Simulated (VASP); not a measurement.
# TaWSeS3 (an interface model) in VASP: single point with PBEsol+D4

Aim: the single point of TaWSeS3 (an interface model) with PBEsol+D4.

All numbers are computed with VASP 6.6.1; they aren't measurements. Logs are shortened: lines on timing, memory, paths and dates and some standing lists are left out, and cuts for length are marked.

## Step 1: The cell of the first run

The cell holds layers of an interface, 6 atoms: a = 3.238 Å, b = 3.238 Å, c = 24.520 Å, α = 90.00°, β = 90.00°, γ = 120.00°.

## Step 2: Single point, PBEsol+D4

File INCAR:

```
PREC = Accurate
ENCUT = 400
EDIFF = 1E-6
ISMEAR = 0
SIGMA = 0.04
LREAL = F
LASPH = T
NELM = 120
ALGO = Normal
ISIF = 2
LWAVE = F
LCHARG = F
LDIPOL = T
IDIPOL = 3
DIPOL = 0.5 0.5 0.499
GGA = PS
IVDW = 13
NBANDS = 34
GGA_COMPAT = F
NELMDL = -8
```

File KPOINTS:

```
regular mesh
0
Gamma
  12 12 1
```

File POSCAR:

```
TaWSeS3
1.0
    3.2376259060      0.0000000000      0.0000000000
   -1.6188129530      2.8038662825      0.0000000000
    0.0000000000      0.0000000000     24.5200000000
S Ta W Se
3 1 1 1
Direct
    0.6666666667      0.3333333333      0.3011965853
    0.6666666667      0.3333333333      0.4296545923
    0.6666666667      0.3333333333      0.5676819477
    0.3333333333      0.6666666667      0.3656248393
    0.3333333333      0.6666666667      0.6295080679
    0.6666666667      0.3333333333      0.6985851910
```

Potentials or basis: VASP PAW PBE potentials, release 64 (S, Ta_pv, W_sv, Se).

Command:

```bash
$ cat potpaw_PBE.64/S/POTCAR potpaw_PBE.64/Ta_pv/POTCAR potpaw_PBE.64/W_sv/POTCAR potpaw_PBE.64/Se/POTCAR > POTCAR
$ mpirun -np 1 vasp_std > vasp.out
```

OUTCAR:

```text
PREC = Accurate
   ENCUT = 400
   EDIFF = 1E-6
   ISMEAR = 0
   LREAL = F
   LASPH = T
   NELM = 120
   ISIF = 2
   GGA = PS
   IVDW = 13
   NELMDL = -8

 ion  position               nearest neighbor table
   1  0.667  0.333  0.301-   4 2.45   4 2.45   4 2.45
   2  0.667  0.333  0.430-   4 2.44   4 2.44   4 2.44
   3  0.667  0.333  0.568-   5 2.41   5 2.41   5 2.41
   4  0.333  0.667  0.366-   2 2.44   2 2.44   2 2.44   1 2.45   1 2.45   1 2.45
   5  0.333  0.667  0.630-   3 2.41   3 2.41   3 2.41   6 2.52   6 2.52   6 2.52
   6  0.667  0.333  0.699-   5 2.52   5 2.52   5 2.52

  LATTYP: Found a hexagonal cell.
 ALAT       =     3.2376259060
 C/A-ratio  =     7.5734506431

  Lattice vectors:

 A1 = (   3.2376259060,   0.0000000000,   0.0000000000)
 A2 = (  -1.6188129530,   2.8038662825,   0.0000000000)
 A3 = (   0.0000000000,   0.0000000000,  24.5200000000)

Analysis of symmetry for initial positions (statically):
=====================================================================
 Subroutine PRICEL returns:
 Original cell was already a primitive cell.

 Routine SETGRP: Setting up the symmetry group for a
 hexagonal supercell.

 Subroutine GETGRP returns: Found  6 space group operations
 (whereof  6 operations were pure point group operations)
 out of a pool of 24 trial point group operations.

The static configuration has the point symmetry C_3v.

Analysis of symmetry for dynamics (positions and initial velocities):
=====================================================================
 Subroutine PRICEL returns:
 Original cell was already a primitive cell.

 Routine SETGRP: Setting up the symmetry group for a
 hexagonal supercell.

 Subroutine GETGRP returns: Found  6 space group operations
 (whereof  6 operations were pure point group operations)
 out of a pool of 24 trial point group operations.

The dynamic configuration has the point symmetry C_3v.

 Subroutine INISYM returns: Found  6 space group operations
 (whereof  6 operations are pure point group operations),
 and found     1 'primitive' translations

----------------------------------------------------------------------------------------

                                     Primitive cell

  volume of cell :     222.5894

  direct lattice vectors                    reciprocal lattice vectors
     3.237625906  0.000000000  0.000000000     0.308868297  0.178325194  0.000000000
    -1.618812953  2.803866283  0.000000000     0.000000000  0.356650389  0.000000000
     0.000000000  0.000000000 24.520000000     0.000000000  0.000000000  0.040783034

  length of vectors
     3.237625906  3.237625906 24.520000000     0.356650389  0.356650389  0.040783034

  position of ions in fractional coordinates (direct lattice)
     0.666666667  0.333333333  0.301196585
     0.666666667  0.333333333  0.429654592
     0.666666667  0.333333333  0.567681948
     0.333333333  0.666666667  0.365624839
     0.333333333  0.666666667  0.629508068
     0.666666667  0.333333333  0.698585191

  ion indices of the primitive-cell ions
   primitive index   ion index
                 1           1
                 2           2
                 3           3
                 4           4
                 5           5
                 6           6

----------------------------------------------------------------------------------------

 KPOINTS: regular mesh

Automatic generation of k-mesh.
 Grid dimensions read from file:
 generate k-points for:   12   12    1

 Generating k-lattice:

  Cartesian coordinates                     Fractional coordinates (reciprocal lattice)
     0.025739025  0.014860433  0.000000000     0.083333333  0.000000000  0.000000000
     0.000000000  0.029720866  0.000000000     0.000000000  0.083333333  0.000000000
     0.000000000  0.000000000  0.040783034     0.000000000  0.000000000  1.000000000

  Length of vectors
     0.029720866  0.029720866  0.040783034

  Shift w.r.t. Gamma in fractional coordinates (k-lattice)
     0.000000000  0.000000000  0.000000000

 Subroutine IBZKPT returns following result:
 ===========================================

 Found     19 irreducible k-points:

 Following reciprocal coordinates:
            Coordinates               Weight
  0.000000  0.000000  0.000000      1.000000
  0.083333 -0.000000  0.000000      6.000000
  0.166667  0.000000  0.000000      6.000000
  0.250000  0.000000  0.000000      6.000000
  0.333333  0.000000  0.000000      6.000000
  0.416667  0.000000  0.000000      6.000000
[... 11 lines left out ...]
  0.333333  0.250000  0.000000     12.000000
  0.333333  0.333333  0.000000      2.000000
   k-points           NKPTS =     19   k-points in BZ     NKDIM =     19   number of bands    NBANDS=     34
   number of dos      NEDOS =    301   number of ions     NIONS =      6
   total plane-waves  NPLWV =  92160
   dimension x,y,z NGX =    24 NGY =   24 NGZ =  160
   dimension x,y,z NGXF=    48 NGYF=   48 NGZF=  320
   ions per type =               3   1   1   1
   NGX,Y,Z   is equivalent  to a cutoff of  12.32, 12.32, 10.85 a.u.
   NGXF,Y,Z  is equivalent  to a cutoff of  24.65, 24.65, 21.70 a.u.
 SYSTEM =  unknown system
   PREC   = accura    normal or accurate (medium, high low for compatibility)
   ISTART =      0    job   : 0-new  1-cont  2-samecut
   ICHARG =      2    charge: 1-file 2-atom 10-const
   ISPIN  =      1    spin polarized calculation?
   LNONCOLLINEAR =      F non collinear calculations
   LSORBIT =      F    spin-orbit coupling
   LASPH  =      T    aspherical Exc in radial PAW
   ENCUT  =  400.0 eV  29.40 Ry    5.42 a.u.   5.28  5.28 39.99*2*pi/ulx,y,z
   NELM   =    120;   NELMIN=  2; NELMDL= -8     # of ELM steps
   EDIFF  = 0.1E-05   stopping-criterion for ELM
   LREAL  =      F    real-space projection
   EDIFFG = 0.1E-04   stopping-criterion for IOM
   NSW    =      0    number of steps for IOM
   IBRION =     -1    ionic relax: 0-MD 1-quasi-New 2-CG
   NFREE  =      0    steps in history (QN), initial steepest desc. (CG)
   ISIF   =      2    stress and relaxation
   ISYM   =      2    0-nonsym 1-usesym 2-fastsym
   POTIM  = 0.5000    time-step for ionic-motion
   TEBEG  =    0.0;   TEEND  =   0.0 temperature during run
   PSTRESS=    0.0 pullay stress
   NELECT =      49.0000    total number of electrons
   NUPDOWN=      -1.0000    fix difference up-down
   EMIN   =  10.00;   EMAX   =-10.00  energy-range for DOS
   EFERMI =   0.00;   METHOD = LEGACY
   ISMEAR =     0;   SIGMA  =   0.04  broadening in eV -4-tet -1-fermi 0-gaus
   EFERMI_NEDOS =   21; number of points for ismear=-14 and -15
   IALGO  =     38    algorithm
   IMIX   =      4    mixing-type and parameters
     AMIX     =   0.40;   BMIX     =  1.00
     AMIX_MAG =   1.60;   BMIX_MAG =  1.00
  volume/ion in A,a.u.               =      37.10       250.35
  Fermi-wavevector in a.u.,A,eV,Ry     =   0.988489  1.867974 13.294408  0.977111
  Thomas-Fermi vector in A             =   2.120020
   LORBIT       =      0    0 simple, 1 ext, 2 COOP (PROOUT), +10 PAW based schemes
   GGA     = PS    functional components
   LHFCALC =     F    Hartree Fock is set to
   AEXX    =    0.0000 exact exchange contribution
   IVDW    =    13    specifies the selected vdW correction
   LEPSILON=     F    determine dielectric tensor
   LRPA    =     F    only Hartree local field effects (RPA)
 non-spin polarized calculation
 Gauss-broadening in eV      SIGMA  =   0.04
  energy-cutoff  :      400.00
  volume of cell :      222.59
 maximum number of plane-waves:      4069
 NGX is ok and might be reduce to    24
   NGX = 11   NGY = 11   NGZ = 79

 dipolmoment           0.000000      0.000000      0.363970 electrons x Angstroem

 number of electron      49.0000006 magnetization

 dipolmoment           0.000000      0.000000     -0.056444 electrons x Angstroem

 Free energy of the ion-electron system (eV)
  ---------------------------------------------------
  ext. energy  EPLUGINS =         0.00000000
  ---------------------------------------------------
  free energy    TOTEN  =       -48.76522891 eV

  energy without entropy =      -48.76341378  energy(sigma->0) =      -48.76432134

 E-fermi :   0.2244     XC(G=0):  -5.9504

 val. band max:        0.2069310391   @ k =   0.2500   0.0000   0.0000
 cond. band min:       0.3454001772   @ k =   0.3333   0.1667   0.0000
 fundamental gap:      0.1384691381
 Fermi energy:         0.2244056917

 k-point     1 :       0.0000    0.0000    0.0000
  band No.  band energies     occupation
      1     -74.0189      2.00000
      2     -38.2754      2.00000
      3     -38.1279      2.00000
      4     -38.1279      2.00000
      5     -34.0110      2.00000
      6     -33.8273      2.00000
[... 26 lines left out ...]
     33       3.8385      0.00000
     34       4.4932      0.00000

 k-point     2 :       0.0833   -0.0000    0.0000
  band No.  band energies     occupation
      1     -74.0180      2.00000
      2     -38.2718      2.00000
      3     -38.1472      2.00000
      4     -38.1324      2.00000
      5     -34.0056      2.00000
      6     -33.8557      2.00000
[... 26 lines left out ...]
     33       4.0372      0.00000
     34       4.7610      0.00000

 k-point     3 :       0.1667    0.0000    0.0000
  band No.  band energies     occupation
      1     -74.0156      2.00000
      2     -38.2621      2.00000
      3     -38.1994      2.00000
      4     -38.1446      2.00000
      5     -33.9908      2.00000
      6     -33.9327      2.00000
[... 26 lines left out ...]
     33       4.5708      0.00000
     34       5.2150      0.00000
[... 519 lines left out ...]
 k-point    18 :       0.3333    0.2500    0.0000
  band No.  band energies     occupation
      1     -74.0045      2.00000
      2     -38.3603      2.00000
      3     -38.2755      2.00000
      4     -38.2173      2.00000
      5     -34.1665      2.00000
      6     -34.0415      2.00000
[... 26 lines left out ...]
     33       5.8465      0.00000
     34       6.4599      0.00000

 k-point    19 :       0.3333    0.3333    0.0000
  band No.  band energies     occupation
      1     -74.0040      2.00000
      2     -38.3387      2.00000
      3     -38.3089      2.00000
      4     -38.2155      2.00000
      5     -34.1356      2.00000
      6     -34.0897      2.00000
[... 26 lines left out ...]
     33       6.0360      0.00000
     34       6.6529      0.00000

------------------------ aborting loop because EDIFF is reached ----------------------------------------

 vacuum level on the upper side and lower side of the slab       (xc-potential included)        -0.905         0.391

  DFT-D4 for vdW energy calculation

  Edisp (eV):   -1.10554

  FORCE on cell =-STRESS in cart. coord.  units (eV):
  Direction    XX          YY          ZZ          XY          YZ          ZX
  --------------------------------------------------------------------------------------
  -------------------------------------------------------------------------------------
  Total       0.04051     0.04051     0.14069     0.00000     0.00000     0.00000
  in kB       0.29162     0.29162     1.01268     0.00000     0.00000     0.00000
  external pressure =        0.53 kB  Pullay stress =        0.00 kB

 VOLUME and BASIS-vectors are now :
 -----------------------------------------------------------------------------
  energy-cutoff  :      400.00
  volume of cell :      222.59
      direct lattice vectors                 reciprocal lattice vectors
     3.237625906  0.000000000  0.000000000     0.308868297  0.178325194  0.000000000
    -1.618812953  2.803866283  0.000000000     0.000000000  0.356650389  0.000000000
     0.000000000  0.000000000 24.520000000     0.000000000  0.000000000  0.040783034

 POSITION                                       TOTAL-FORCE (eV/Angst)
 -----------------------------------------------------------------------------------
      1.61881      0.93462      7.38534         0.000000     -0.000000     -0.026999
      1.61881      0.93462     10.53513        -0.000000      0.000000      0.023312
      1.61881      0.93462     13.91956         0.000000     -0.000000     -0.015931
     -0.00000      1.86924      8.96512         0.000000      0.000000     -0.001227
     -0.00000      1.86924     15.43554        -0.000000     -0.000000     -0.037447
      1.61881      0.93462     17.12931         0.000000      0.000000      0.058292
 -----------------------------------------------------------------------------------
    total drift:                               -0.000000      0.000000     -0.002340

  FREE ENERGIE OF THE ION-ELECTRON SYSTEM (eV)
  ---------------------------------------------------
  free  energy   TOTEN  =       -49.8707689727 eV

  energy  without entropy=      -49.8689538462  energy(sigma->0) =      -49.86986141

 vacuum level on the upper side and lower side of the slab         4.880         6.197
```

Wall time 4.4 min (1 thread of Intel Xeon 8481C, shared host); peak memory 0.36 GiB.

Results:

* Free energy: -49.8708 eV
* Largest force: 0.058 eV/Å
* Band gap on the k mesh: zero (an odd number of electrons rules out a gap without spin polarisation)
* Dispersion energy per atom: -0.184 eV

Forces in eV/Å, atoms in the order of the input:
```
S    0.000  0.000 -0.027
S    0.000  0.000  0.023
S    0.000  0.000 -0.016
Ta   0.000  0.000 -0.001
W    0.000  0.000 -0.037
Se   0.000  0.000  0.058
```

Levels at points of the mesh, in eV from the Fermi level:
```tsv
k point	band 22	band 23	band 24	band 25	band 26	band 27
(0.00, 0.00, 0.00)	-1.02	-1.02	-0.24	1.04	2.66	2.66
(0.50, 0.00, 0.00)	-1.35	-1.13	-0.96	-0.25	2.34	2.70
```

Caveat: the PAW data sets were made with another functional, which shifts forces and pressure a little; spin-orbit coupling is left out, which moves the levels of the heavy elements; an odd number of electrons without spin polarisation forces a metal; a magnetic or distorted state may lie lower.

The gap in the log of VASP goes by the Fermi energy; the results here count the filled bands.